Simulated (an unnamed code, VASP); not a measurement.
# One calculation of WS2, two programs

```
W S
1.0
     3.15320    0.00000    0.00000
    -1.57660    2.73075    0.00000
     0.00000    0.00000   12.32300
W S
2 4
Direct
  0.33333 0.66667 0.25000
  0.66667 0.33333 0.75000
  0.33333 0.66667 0.62250
  0.66667 0.33333 0.12250
  0.33333 0.66667 0.87750
  0.66667 0.33333 0.37750
```

Alike in both runs: task relaxation of the atoms; functional PBE; k mesh 12 × 12 × 3; no spin polarisation.

|  | VASP | unnamed code |
| --- | --- | --- |
| version | VASP 6.6.1 | unnamed code |
| potentials or method | VASP PAW PBE potentials, release 64 (W_sv, S) | scalar-relativistic, plane waves, PAW |
| plane-wave cutoff (eV) | 520 | 420 |
| occupations | gaussian, width 0.01 eV | fixed |
| valence electrons in the cell | 52 | 52 |

The unnamed code gave:

```
gap on the k mesh at the Fermi level, each at its own relaxed structure (eV) : 0.97
```

Question: Estimate VASP's values.

Answer: gap on the k mesh at the Fermi level, each at its own relaxed structure (eV): 0.99.

The unnamed code's warnings: stress scf threshold loose.

Neither program's run includes spin-orbit coupling.

How long it took:

- unnamed code: 3.5 s of wall time on 4 threads of an AMD EPYC 9R45 (Zen 5), started by `dft run input.yaml --threads 4 --pin off --max-ram 12288MiB --backend cpu --events-out ev --progress --plain --runs-dir out`.

Each time is that of a single run on a shared host, so it is rough. The unnamed code's time covers its whole relaxation, of 4 steps. The unnamed code was a development build. These times show the scale of the cost.
